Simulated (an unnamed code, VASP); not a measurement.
**One calculation of LuHfO2, two programs**

```
Lu Hf O
1.0
    -3.09173    3.09173    3.16607
     3.09173   -3.09173    3.16607
     3.09173    3.09173   -3.16607
Lu Hf O
2 2 4
Direct
  0.25000 0.25000 0.00000
  0.75000 0.75000 0.00000
  0.75000 0.25000 0.50000
  0.25000 0.75000 0.50000
  0.66218 0.16218 0.82436
  0.16218 0.33782 0.50000
  0.33782 0.83782 0.17564
  0.83782 0.66218 0.50000
```

Change from the starting cell: species swapped into the AlTlSe2 type (I4/mcm, No. 140).

Alike in both runs: functional PBE; k mesh 8 × 8 × 8; occupations gaussian, width 0.1 eV; no spin polarisation.

The unnamed code relaxed the structure, and its values are those at the end. VASP's run is a single point on that final structure, the one shown.

```csv
,VASP,unnamed code
version,VASP 6.6.1,unnamed code
potentials or method,"VASP PAW PBE potentials, release 64 (Lu, Hf_pv, O)","scalar-relativistic, plane waves, PAW"
plane-wave cutoff (eV),520,420
valence electrons in the cell,94,126
```

```csv
,VASP,unnamed code,unnamed code less VASP
gap on the k mesh at the Fermi level (eV),none,none,-
pressure (GPa),-0.8,0.0,+0.77
rms of the force components (eV/Å),0.046,0.002,-0.0439
```

A gap of «none» marks a metal or a gap that the smearing closes. The functional is the same, so the differences come from potentials, cutoffs and numerics. VASP's potentials hold 94 valence electrons a cell and the unnamed code's 126, so a difference there can come from the potentials and not from the codes.

Neither program's run includes spin-orbit coupling.

Cost of the runs:

|  | unnamed code | VASP |
| --- | --- | --- |
| wall time | 153 s | not given |
| run on | 1 thread | 1 core |
| processor | Intel Xeon at 2.6 GHz (Ice Lake) | Intel Xeon 8259CL |
| launch command | `dft run input.yaml --threads 1 --pin off --max-ram 2560MiB --backend cpu --events-out ev --progress --plain --runs-dir out` | `mpirun -np 1 vasp_std > vasp.out` |

Each run was timed once on a shared host, so it is rough. The unnamed code's time covers its whole relaxation, of 5 steps. The unnamed code was a development build. These times show the scale of the cost.
